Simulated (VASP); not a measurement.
## LaAgS2: single point with PBEsol

The system is LaAgS2.

```
Ag S La
1.0
     8.12094    0.00000    0.00000
     0.00000    8.12094    0.00000
     0.00000    0.00000    5.51051
Ag S La
4 8 4
Cartesian
  0.0295 0.0159 0.0080
  -0.0002 4.0672 0.0097
  4.0834 0.0127 0.0021
  4.0620 4.0198 0.0062
  0.0048 -0.0241 2.7533
  2.0061 2.0476 -0.0249
  -0.0133 4.0966 2.7333
  1.9995 6.1064 -0.0012
  4.0356 -0.0114 2.7867
  6.1293 1.9750 0.0101
  4.0558 4.0878 2.7095
  6.0807 6.0939 -0.0375
  2.0458 2.0264 2.7597
  2.0269 6.0978 2.7599
  6.1148 2.0306 2.7503
  6.0576 6.0683 2.7465
```

```yaml
Program: VASP 6.6.1
Task: single point
Functional: PBEsol
Potentials_or_basis: VASP PAW PBE potentials, release 64 (Ag, S, La)
Cutoff: 520 eV
k_mesh: 2 × 2 × 2
Occupations: fermi-dirac, width 0.02 eV
Spin: no spin polarisation
Dipole_correction: no
Further_INCAR_settings: LREAL = Auto; ALGO = Normal; EDIFF = 1e-07; NBANDS = 82
```

```
Pressure               : 0.3 GPa
Largest force          : 0.375 eV/Å
Band gap on the k mesh : zero (bands 68 and 69 overlap by 0.07 eV)
```

Forces in eV/Å, atoms in the order of the input:
```
Ag   0.009 -0.033 -0.016
Ag   0.012  0.034 -0.025
Ag   0.010 -0.036  0.015
Ag   0.005  0.035 -0.043
S   -0.066  0.175 -0.018
S    0.030  0.098  0.212
S    0.086 -0.312  0.037
S   -0.030  0.023  0.030
S    0.207  0.168 -0.096
S   -0.050 -0.042 -0.116
S    0.006 -0.367  0.080
S   -0.033 -0.031  0.237
La  -0.093  0.064 -0.178
La  -0.090 -0.029 -0.025
La  -0.141  0.032  0.088
La   0.138  0.221 -0.183
```

Stress tensor (GPa, compression positive):
```
0.28 0.01 0.00
0.01 0.27 0.02
0.00 0.02 0.46
```

Levels at points of the mesh, in eV from the Fermi level:
| k point | band 66 | band 67 | band 68 | band 69 | band 70 | band 71 |
| --- | --- | --- | --- | --- | --- | --- |
| (0.00, 0.00, 0.00) | -1.10 | -0.37 | -0.05 | -0.04 | 0.62 | 0.93 |
| (0.50, 0.00, 0.00) | -1.15 | -0.89 | -0.81 | 0.84 | 0.89 | 1.68 |
| (0.00, 0.50, 0.00) | -1.14 | -0.89 | -0.82 | 0.84 | 0.90 | 1.68 |
| (0.50, 0.50, 0.00) | -1.24 | -1.17 | -1.16 | 1.62 | 1.64 | 1.65 |
| (0.00, 0.00, 0.50) | -0.29 | -0.28 | 0.03 | 0.03 | 1.88 | 1.89 |
| (0.50, 0.00, 0.50) | -0.82 | -0.57 | -0.53 | 0.82 | 0.86 | 2.24 |
| (0.00, 0.50, 0.50) | -0.82 | -0.58 | -0.52 | 0.81 | 0.87 | 2.18 |
| (0.50, 0.50, 0.50) | -0.08 | -0.07 | -0.05 | 1.64 | 1.66 | 1.67 |

It took 5.5 min on 1 thread of Intel(R) Xeon(R) 6975P-C (Granite Rapids) (shared host), peak memory 0.45 GiB.

Caveat: the k points lie up to 0.57 Å⁻¹ apart; the atoms stand as in a frame of molecular dynamics; semilocal functionals underestimate gaps, and a narrow one can read as zero; the PAW data sets were made with another functional, which shifts forces and pressure a little; spin-orbit coupling is left out, which moves the levels of the heavy elements.
